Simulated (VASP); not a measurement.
Runs of VASP 6.6.1 on BaAlGeH. The structure is that of space group P3m1 (No. 156), or close to it. The cells are those of the table. 

```tsv
cell	gap on the mesh (eV)	pressure (GPa)	largest force (eV/Å)
a = 3.981, b = 3.981, c = 6.213 Å, angles 90.0, 90.0, 120.0°, 4 atoms	none	3.1	0.50
a = 4.680, b = 4.680, c = 4.495 Å, angles 90.0, 90.0, 120.0°, 4 atoms	0.24	-2.4	2.68
a = 4.467, b = 4.467, c = 4.934 Å, angles 90.0, 90.0, 120.0°, 4 atoms	0.65	-2.8	(b)
a = 4.209, b = 4.209, c = 5.558 Å, angles 90.0, 90.0, 120.0°, 4 atoms	(a)	-1.0	0.29
```

Alike in all rows: task single point; level LDA; potentials or basis VASP PAW LDA potentials, release 64 (Ba_sv, Al, Ge_d, H); no spin polarisation; k mesh 9 × 9 × 6; cutoff (eV) 520; smearing gaussian 0.05 eV.

Q: Estimate the missing entries.

A: (a) 0.60; (b) 0.74.

Caveats: spin-orbit coupling is left out, which moves the levels of the heavy elements; forces of over 1 eV/Å act on the atoms, so gaps and moduli don't describe the material at rest (some runs).

A k mesh can miss the band edges, and the runs leave out spin-orbit coupling on Ba, Ge.

A gap of «none» marks levels without a gap at the run's occupations.

Time and hardware: 4 timed runs behind this (LDA single point; inputs of 4 atoms) took 78 s to 1.9 min of wall time each, on one MPI rank of AMD EPYC 9R45 (Zen 5). Launch command: `mpirun -np 1 vasp_std > vasp.out`. The hosts were shared with other jobs, which can slow a run.
